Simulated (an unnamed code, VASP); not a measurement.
## One calculation of BeTe, two programs

```
CELL_PARAMETERS angstrom
3.94167 0.00000 0.00000
0.00000 5.57436 0.00000
0.00000 0.00000 3.91139
ATOMIC_POSITIONS crystal
Be 0.00000 0.00000 0.00000
Be 0.50000 0.50000 0.50000
Te 0.00000 0.25000 0.50000
Te 0.50000 0.75000 0.00000
```

Alike in both runs: task single point; functional LDA; k mesh 6 × 4 × 6; occupations gaussian, width 0.1 eV; no spin polarisation.

```csv
,VASP,unnamed code
version,VASP 6.6.1,unnamed code
potentials or method,"VASP PAW LDA potentials, release 64 (Be, Te)","scalar-relativistic, plane waves, PAW"
plane-wave cutoff (eV),600,420
valence electrons in the cell,16,36
```

|  | VASP | unnamed code | unnamed code less VASP |
| --- | --- | --- | --- |
| gap on the k mesh at the Fermi level (eV) | 1.74 | 1.76 | +0.020 |
| least direct gap on the mesh (eV) | 1.77 | 1.79 | +0.020 |
| pressure (GPa) | 0.1 | -0.2 | -0.27 |
| traceless stress, the component that is largest in VASP (GPa) | 0.64 | 0.63 | -0.005 |
| rms of the force components (eV/Å) | 0.023 | 0.023 | -0.0007 |

LDA's correlation is that of Perdew and Zunger in VASP and of Perdew and Wang (1992) in the unnamed code. Atom by atom the forces differ by 0.001 eV/Å (rms over components). VASP's potentials hold 16 valence electrons a cell and the unnamed code's 36, so a difference there can come from the potentials and not from the codes.

Spin-orbit coupling is off throughout.

Time and hardware:

|  | VASP | unnamed code |
| --- | --- | --- |
| wall time | not given | 2.3 s |
| run on | 1 core | 4 threads |
| processor | Intel Xeon Platinum 8375C (Ice Lake) | Intel Xeon at 2.7 GHz |
| launch command | `mpirun -np 1 vasp_std > vasp.out` | `dft run input.yaml --threads 4 --pin off --max-ram 8192MiB --backend cpu --events-out ev --progress --plain --runs-dir out` |

Each run was timed once on a host shared with other jobs, which can slow it. A run may also have computed things that aren't shown. The unnamed code was a development build. These times show the scale of the cost.
